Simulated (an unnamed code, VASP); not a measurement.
# Two plane-wave programs on AlB3Sb4

```
B Sb Al
1.0
    -2.73927    2.73927    5.43709
     2.73927   -2.73927    5.43709
     2.73927    2.73927   -5.43709
B Sb Al
3 4 1
Direct
  0.75000 0.25000 0.50000
  0.50000 0.50000 0.00000
  0.25000 0.75000 0.50000
  0.14047 0.59339 0.00000
  0.85953 0.85953 0.45292
  0.59339 0.14047 0.00000
  0.40661 0.40661 0.54708
  0.00000 0.00000 0.00000
```

Alike in both runs: task single point; functional PBE; k mesh 6 × 6 × 6; no spin polarisation.

```csv
,VASP,unnamed code
version,VASP 6.6.1,unnamed code
potentials or method,"VASP PAW PBE potentials, release 64 (B, Sb, Al)","plane waves, PAW"
plane-wave cutoff (eV),520,420
occupations,"gaussian, width 0.01 eV",fixed
valence electrons in the cell,32,72
```

|  | VASP | unnamed code | unnamed code less VASP |
| --- | --- | --- | --- |
| gap on the k mesh at the Fermi level (eV) | 0.29 | 0.30 | +0.011 |
| pressure (GPa) | 3.0 | 2.6 | -0.37 |
| rms of the force components (eV/Å) | 0.017 | 0.016 | -0.0010 |

VASP's potentials hold 32 valence electrons a cell and the unnamed code's 72, so a difference there can come from the potentials and not from the codes.

Neither program's run includes spin-orbit coupling.

Time and hardware:

- unnamed code: 9.9 s of wall time on 2 threads of an Arm Neoverse V1, started by `dft run input.yaml --threads 2 --pin off --max-ram 3686MiB --backend cpu --events-out ev --progress --plain --runs-dir out`.

Each run was timed once on a host shared with other jobs, which can slow it. A time includes anything else that the run computed. The unnamed code was a development build.
